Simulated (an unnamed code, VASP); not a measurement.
**One calculation of CdS, two programs**

The input POSCAR:

```
CdS
1.0
    4.4085296226      0.0000000000      0.0000000000
   -2.2042648113      3.8178986465      0.0000000000
    0.0000000000      0.0000000000      5.7481182294
Cd S
2 2
Direct
    0.3333333333      0.6666666667      0.2500000000
    0.6666666667      0.3333333333      0.7500000000
    0.6666666667      0.3333333333      0.2500000000
    0.3333333333      0.6666666667      0.7500000000
```

INCAR.step1

```
ALGO = Normal
EDIFF = 1E-4
ENCUT = 520
GGA = PE
ISMEAR = 0
LASPH = True
LCHARG = False
LREAL = False
LWAVE = True
NBANDS = 26
NELM = 80
PREC = Accurate
SIGMA = 0.01
```

File INCAR.step2:

```
ALGO = Normal
EDIFF = 1E-6
ENCUT = 520
ISIF = 2
ISMEAR = 0
ISTART = 1
LASPH = True
LCHARG = False
LMIXTAU = True
LREAL = False
LWAVE = False
METAGGA = R2SCAN
NBANDS = 26
NELM = 80
PREC = Accurate
SIGMA = 0.01
```

Contents of KPOINTS:

```
k-points
0
Gamma
  6 6 4
```

Input for the unnamed code:

```yaml
crystal:
  lattice:
    - [4.4085296226, 0.0, 0.0]
    - [-2.2042648113, 3.8178986465, 0.0]
    - [0.0, 0.0, 5.7481182294]
  atoms:
    - { symbol: Cd, position: [0.3333333333, 0.6666666667, 0.25] }
    - { symbol: Cd, position: [0.6666666667, 0.3333333333, 0.75] }
    - { symbol: S, position: [0.6666666667, 0.3333333333, 0.25] }
    - { symbol: S, position: [0.3333333333, 0.6666666667, 0.75] }
kpoints:
  mp_grid: { grid: [6, 6, 4] }
  band_path:
    path:
      - [0.0, 0.0, 0.0]
      - [0.5, 0.0, 0.0]
      - [0.3333333333, 0.3333333333, 0.0]
      - [0.0, 0.0, 0.5]
      - [0.5, 0.0, 0.5]
      - [0.3333333333, 0.3333333333, 0.5]
    npoints: 1
hamiltonian:
  xc: r2scan
scf:
  occupations: { method: fixed }
  n_extra_bands: 5
output:
  forces: true
  stress: true
  eigenvalues: true
```

Alike in both runs: task single point; functional r2SCAN; k mesh 6 × 6 × 4; no spin polarisation.

|  | VASP | unnamed code |
| --- | --- | --- |
| version | VASP 6.6.1 | unnamed code |
| potentials or method | VASP PAW PBE potentials, release 64 (Cd, S) | plane waves, PAW |
| plane-wave cutoff (eV) | 520 | 500 |
| occupations | gaussian, width 0.01 eV | fixed |
| valence electrons in the cell | 36 | 52 |

The unnamed code gave:

* gap on the k mesh at the Fermi level (eV): 1.48
* pressure (GPa): 0.0
* traceless stress, the component that is largest in VASP (GPa): -0.02

Q: Which values does VASP return?

A: gap on the k mesh at the Fermi level (eV): 1.46; pressure (GPa): 0.4; traceless stress, the component that is largest in VASP (GPa): -0.06.

VASP's potentials were made for PBE, not for r2SCAN. VASP's potentials hold 36 valence electrons a cell and the unnamed code's 52, so a difference there can come from the potentials and not from the codes.

Run times:

- unnamed code: 6.2 s of wall time on 2 threads of an Arm Neoverse V1, started by `dft run input.yaml --threads 2 --pin off --max-ram 2764MiB --backend cpu --events-out ev --progress --plain --runs-dir out`.

Each time is that of a single run on a host shared with other jobs, which can slow it. A run may also have computed things that aren't shown. The unnamed code was a development build. These times show the scale of the cost.
